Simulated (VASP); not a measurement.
# In2SeS (an interface model) in VASP: single point with PBEsol+D3(BJ)

Aim: the single point of In2SeS (an interface model) with PBEsol+D3(BJ).

All numbers are computed with VASP 6.6.1; they aren't measurements. Logs are shortened: lines on timing, memory, paths and dates and some standing lists are left out, and cuts for length are marked.

## (1) The cell of the first run

The cell holds layers of an interface, 8 atoms: a = 3.877 Å, b = 3.877 Å, c = 28.760 Å, α = 90.00°, β = 90.00°, γ = 120.00°.

## (2) Single point, PBEsol+D3(BJ)

File INCAR:

```
PREC = Accurate
ENCUT = 400
EDIFF = 1E-6
ISMEAR = 0
SIGMA = 0.04
LREAL = False
LASPH = True
NELM = 120
ALGO = Normal
ISIF = 2
LWAVE = False
LCHARG = False
LDIPOL = True
IDIPOL = 3
DIPOL = 0.5 0.5 0.501
GGA = PS
IVDW = 12
NBANDS = 48
GGA_COMPAT = False
NELMDL = -8
```

File KPOINTS:

```
Automatic mesh
0
Gamma
  12 12 1
```

File POSCAR:

```
In2SeS
1.0
    3.8772687130      0.0000000000      0.0000000000
   -1.9386343565      3.3578132028      0.0000000000
    0.0000000000      0.0000000000     28.7600000000
Se In S
2 4 2
Direct
    0.6666666667      0.3333333333      0.2696421639
    0.6666666667      0.3333333333      0.4581501649
    0.3333333333      0.6666666667      0.3162630698
    0.3333333333      0.6666666667      0.4117615903
    0.3333333333      0.6666666667      0.5907791039
    0.3333333333      0.6666666667      0.6868018445
    0.0000000000      0.0000000000      0.5505810208
    0.0000000000      0.0000000000      0.7271476065
```

Potentials or basis: VASP PAW PBE potentials, release 64 (Se, In_d, S).

Started as:

```sh
$ cat potpaw_PBE.64/Se/POTCAR potpaw_PBE.64/In_d/POTCAR potpaw_PBE.64/S/POTCAR > POTCAR
$ mpirun -np 1 vasp_std > vasp.out
```

OUTCAR:

```text
PREC = Accurate
   ENCUT = 400
   EDIFF = 1E-6
   ISMEAR = 0
   LREAL = False
   LASPH = True
   NELM = 120
   ISIF = 2
   GGA = PS
   IVDW = 12
   NELMDL = -8
 IVDW          = 12

 ion  position               nearest neighbor table
   1  0.667  0.333  0.270-   3 2.61   3 2.61   3 2.61
   2  0.667  0.333  0.458-   4 2.61   4 2.61   4 2.61
   3  0.333  0.667  0.316-   1 2.61   1 2.61   1 2.61   4 2.75
   4  0.333  0.667  0.412-   2 2.61   2 2.61   2 2.61   3 2.75
   5  0.333  0.667  0.591-   7 2.52   7 2.52   7 2.52   6 2.76
   6  0.333  0.667  0.687-   8 2.52   8 2.52   8 2.52   5 2.76
   7  0.000  0.000  0.551-   5 2.52   5 2.52   5 2.52
   8  0.000  0.000  0.727-   6 2.52   6 2.52   6 2.52

  LATTYP: Found a hexagonal cell.
 ALAT       =     3.8772687130
 C/A-ratio  =     7.4175926738

  Lattice vectors:

 A1 = (   3.8772687130,   0.0000000000,   0.0000000000)
 A2 = (  -1.9386343565,   3.3578132028,   0.0000000000)
 A3 = (   0.0000000000,   0.0000000000,  28.7600000000)

Analysis of symmetry for initial positions (statically):
=====================================================================
 Subroutine PRICEL returns:
 Original cell was already a primitive cell.

 Routine SETGRP: Setting up the symmetry group for a
 hexagonal supercell.

 Subroutine GETGRP returns: Found  6 space group operations
 (whereof  6 operations were pure point group operations)
 out of a pool of 24 trial point group operations.

The static configuration has the point symmetry C_3v.

Analysis of symmetry for dynamics (positions and initial velocities):
=====================================================================
 Subroutine PRICEL returns:
 Original cell was already a primitive cell.

 Routine SETGRP: Setting up the symmetry group for a
 hexagonal supercell.

 Subroutine GETGRP returns: Found  6 space group operations
 (whereof  6 operations were pure point group operations)
 out of a pool of 24 trial point group operations.

The dynamic configuration has the point symmetry C_3v.

 Subroutine INISYM returns: Found  6 space group operations
 (whereof  6 operations are pure point group operations),
 and found     1 'primitive' translations

----------------------------------------------------------------------------------------

                                     Primitive cell

  volume of cell :     374.4306

  direct lattice vectors                    reciprocal lattice vectors
     3.877268713  0.000000000  0.000000000     0.257913514  0.148906437  0.000000000
    -1.938634356  3.357813203  0.000000000     0.000000000  0.297812874  0.000000000
     0.000000000  0.000000000 28.760000000     0.000000000  0.000000000  0.034770515

  length of vectors
     3.877268713  3.877268713 28.760000000     0.297812874  0.297812874  0.034770515

  position of ions in fractional coordinates (direct lattice)
     0.666666667  0.333333333  0.269642164
     0.666666667  0.333333333  0.458150165
     0.333333333  0.666666667  0.316263070
     0.333333333  0.666666667  0.411761590
     0.333333333  0.666666667  0.590779104
     0.333333333  0.666666667  0.686801845
     0.000000000  0.000000000  0.550581021
     0.000000000  0.000000000  0.727147606

  ion indices of the primitive-cell ions
   primitive index   ion index
                 1           1
                 2           2
                 3           3
                 4           4
                 5           5
                 6           6
                 7           7
                 8           8

----------------------------------------------------------------------------------------

 KPOINTS: Automatic mesh

Automatic generation of k-mesh.
 Grid dimensions read from file:
 generate k-points for:   12   12    1

 Generating k-lattice:

  Cartesian coordinates                     Fractional coordinates (reciprocal lattice)
     0.021492793  0.012408870  0.000000000     0.083333333  0.000000000  0.000000000
     0.000000000  0.024817739  0.000000000     0.000000000  0.083333333  0.000000000
     0.000000000  0.000000000  0.034770515     0.000000000  0.000000000  1.000000000

  Length of vectors
     0.024817739  0.024817739  0.034770515

  Shift w.r.t. Gamma in fractional coordinates (k-lattice)
     0.000000000  0.000000000  0.000000000

 Subroutine IBZKPT returns following result:
 ===========================================

 Found     19 irreducible k-points:

 Following reciprocal coordinates:
            Coordinates               Weight
  0.000000  0.000000  0.000000      1.000000
  0.083333  0.000000  0.000000      6.000000
  0.166667  0.000000  0.000000      6.000000
  0.250000  0.000000  0.000000      6.000000
  0.333333  0.000000  0.000000      6.000000
  0.416667  0.000000  0.000000      6.000000
[... 11 lines left out ...]
  0.333333  0.250000  0.000000     12.000000
  0.333333  0.333333  0.000000      2.000000
   k-points           NKPTS =     19   k-points in BZ     NKDIM =     19   number of bands    NBANDS=     48
   number of dos      NEDOS =    301   number of ions     NIONS =      8
   total plane-waves  NPLWV = 150528
   dimension x,y,z NGX =    28 NGY =   28 NGZ =  192
   dimension x,y,z NGXF=    56 NGYF=   56 NGZF=  384
   ions per type =               2   4   2
   NGX,Y,Z   is equivalent  to a cutoff of  12.01, 12.01, 11.10 a.u.
   NGXF,Y,Z  is equivalent  to a cutoff of  24.01, 24.01, 22.20 a.u.
 SYSTEM =  unknown system
   PREC   = accura    normal or accurate (medium, high low for compatibility)
   ISTART =      0    job   : 0-new  1-cont  2-samecut
   ICHARG =      2    charge: 1-file 2-atom 10-const
   ISPIN  =      1    spin polarized calculation?
   LNONCOLLINEAR =      F non collinear calculations
   LSORBIT =      F    spin-orbit coupling
   LASPH  =      T    aspherical Exc in radial PAW
   ENCUT  =  400.0 eV  29.40 Ry    5.42 a.u.   6.32  6.32 46.90*2*pi/ulx,y,z
   NELM   =    120;   NELMIN=  2; NELMDL= -8     # of ELM steps
   EDIFF  = 0.1E-05   stopping-criterion for ELM
   LREAL  =      F    real-space projection
   EDIFFG = 0.1E-04   stopping-criterion for IOM
   NSW    =      0    number of steps for IOM
   IBRION =     -1    ionic relax: 0-MD 1-quasi-New 2-CG
   NFREE  =      0    steps in history (QN), initial steepest desc. (CG)
   ISIF   =      2    stress and relaxation
   ISYM   =      2    0-nonsym 1-usesym 2-fastsym
   POTIM  = 0.5000    time-step for ionic-motion
   TEBEG  =    0.0;   TEEND  =   0.0 temperature during run
   PSTRESS=    0.0 pullay stress
   NELECT =      76.0000    total number of electrons
   NUPDOWN=      -1.0000    fix difference up-down
   EMIN   =  10.00;   EMAX   =-10.00  energy-range for DOS
   EFERMI =   0.00;   METHOD = LEGACY
   ISMEAR =     0;   SIGMA  =   0.04  broadening in eV -4-tet -1-fermi 0-gaus
   EFERMI_NEDOS =   21; number of points for ismear=-14 and -15
   IALGO  =     38    algorithm
   IMIX   =      4    mixing-type and parameters
     AMIX     =   0.40;   BMIX     =  1.00
     AMIX_MAG =   1.60;   BMIX_MAG =  1.00
  volume/ion in A,a.u.               =      46.80       315.85
  Fermi-wavevector in a.u.,A,eV,Ry     =   0.962105  1.818114 12.594166  0.925645
  Thomas-Fermi vector in A             =   2.091534
   LORBIT       =      0    0 simple, 1 ext, 2 COOP (PROOUT), +10 PAW based schemes
   GGA     = PS    functional components
   LHFCALC =     F    Hartree Fock is set to
   AEXX    =    0.0000 exact exchange contribution
   IVDW    =    12    specifies the selected vdW correction
   LEPSILON=     F    determine dielectric tensor
   LRPA    =     F    only Hartree local field effects (RPA)
 non-spin polarized calculation
 Gauss-broadening in eV      SIGMA  =   0.04
  energy-cutoff  :      400.00
  volume of cell :      374.43
 maximum number of plane-waves:      6861
 NGX is ok and might be reduce to    28
   NGX = 13   NGY = 13   NGZ = 93

 dipolmoment           0.000000      0.000000     -0.001556 electrons x Angstroem

 number of electron      76.0000004 magnetization

 dipolmoment           0.000000      0.000000      0.004972 electrons x Angstroem

 Free energy of the ion-electron system (eV)
  ---------------------------------------------------
  ext. energy  EPLUGINS =         0.00000000
  ---------------------------------------------------
  free energy    TOTEN  =       -32.28143081 eV

  energy without entropy =      -32.28143081  energy(sigma->0) =      -32.28143081

 E-fermi :   0.1289     XC(G=0):  -5.6310

 val. band max:       -0.0733076609   @ k =   0.0833   0.0833   0.0000
 cond. band min:       1.1195077714   @ k =   0.0000   0.0000   0.0000
 fundamental gap:      1.1928154323
 Fermi energy:         0.1288943964

 k-point     1 :       0.0000    0.0000    0.0000
  band No.  band energies     occupation
      1     -14.5576      2.00000
      2     -14.3348      2.00000
      3     -14.3348      2.00000
      4     -14.3050      2.00000
      5     -14.2465      2.00000
      6     -14.2465      2.00000
[... 40 lines left out ...]
     47       5.3343      0.00000
     48       5.4307      0.00000

 k-point     2 :       0.0833    0.0000    0.0000
  band No.  band energies     occupation
      1     -14.5598      2.00000
      2     -14.3659      2.00000
      3     -14.3319      2.00000
      4     -14.3052      2.00000
      5     -14.2987      2.00000
      6     -14.2400      2.00000
[... 40 lines left out ...]
     47       5.4069      0.00000
     48       5.5186      0.00000

 k-point     3 :       0.1667    0.0000    0.0000
  band No.  band energies     occupation
      1     -14.5760      2.00000
      2     -14.4258      2.00000
      3     -14.3929      2.00000
      4     -14.3257      2.00000
      5     -14.3145      2.00000
      6     -14.2237      2.00000
[... 805 lines left out ...]
     47       5.6124      0.00000
     48       6.1320      0.00000

 k-point    19 :       0.3333    0.3333    0.0000
  band No.  band energies     occupation
      1     -14.7336      2.00000
      2     -14.6322      2.00000
      3     -14.4935      2.00000
      4     -14.4463      2.00000
      5     -14.3821      2.00000
      6     -14.3519      2.00000
[... 40 lines left out ...]
     47       5.9528      0.00000
     48       6.4368      0.00000

------------------------ aborting loop because EDIFF is reached ----------------------------------------

 vacuum level on the upper side and lower side of the slab       (xc-potential included)        -0.128        -0.179

 Edisp (eV)   -1.98872

 E8    (eV) :    -1.3607

  FORCE on cell =-STRESS in cart. coord.  units (eV):
  Direction    XX          YY          ZZ          XY          YZ          ZX
  --------------------------------------------------------------------------------------
  -------------------------------------------------------------------------------------
  Total       0.22361     0.22361    -0.00962    -0.00000     0.00000     0.00000
  in kB       0.95681     0.95681    -0.04118    -0.00000     0.00000     0.00000
  external pressure =        0.62 kB  Pullay stress =        0.00 kB

 VOLUME and BASIS-vectors are now :
 -----------------------------------------------------------------------------
  energy-cutoff  :      400.00
  volume of cell :      374.43
      direct lattice vectors                 reciprocal lattice vectors
     3.877268713  0.000000000  0.000000000     0.257913514  0.148906437  0.000000000
    -1.938634356  3.357813203  0.000000000     0.000000000  0.297812874  0.000000000
     0.000000000  0.000000000 28.760000000     0.000000000  0.000000000  0.034770515

 POSITION                                       TOTAL-FORCE (eV/Angst)
 -----------------------------------------------------------------------------------
      1.93863      1.11927      7.75491        -0.000000     -0.000000     -0.021860
      1.93863      1.11927     13.17640        -0.000000      0.000000      0.020655
     -0.00000      2.23854      9.09573         0.000000      0.000000      0.018895
     -0.00000      2.23854     11.84226         0.000000     -0.000000     -0.022070
     -0.00000      2.23854     16.99081        -0.000000      0.000000      0.011951
     -0.00000      2.23854     19.75242        -0.000000     -0.000000     -0.009897
      0.00000      0.00000     15.83471         0.000000     -0.000000     -0.007604
      0.00000      0.00000     20.91277         0.000000     -0.000000      0.009929
 -----------------------------------------------------------------------------------
    total drift:                                0.000000      0.000000      0.000214

  FREE ENERGIE OF THE ION-ELECTRON SYSTEM (eV)
  ---------------------------------------------------
  free  energy   TOTEN  =       -34.2701477930 eV

  energy  without entropy=      -34.2701477930  energy(sigma->0) =      -34.27014779

 vacuum level on the upper side and lower side of the slab         5.612         5.562
```

It took 8.2 min on 1 thread of Oxide Virtual Turin-like, shared host; peak memory 0.46 GiB.

Results:

* Free energy: -34.2701 eV
* Largest force: 0.022 eV/Å
* Band gap on the k mesh: 1.19 eV (least direct gap 1.28 eV)
* Dispersion energy per atom: -0.249 eV

Forces in eV/Å, atoms in the order of the input:
```
Se   0.000  0.000 -0.022
Se   0.000  0.000  0.021
In   0.000  0.000  0.019
In   0.000  0.000 -0.022
In   0.000  0.000  0.012
In   0.000  0.000 -0.010
S    0.000  0.000 -0.008
S    0.000  0.000  0.010
```

Caveat: the PAW data sets were made with another functional, which shifts forces and pressure a little; spin-orbit coupling is left out, which moves the levels of the heavy elements.
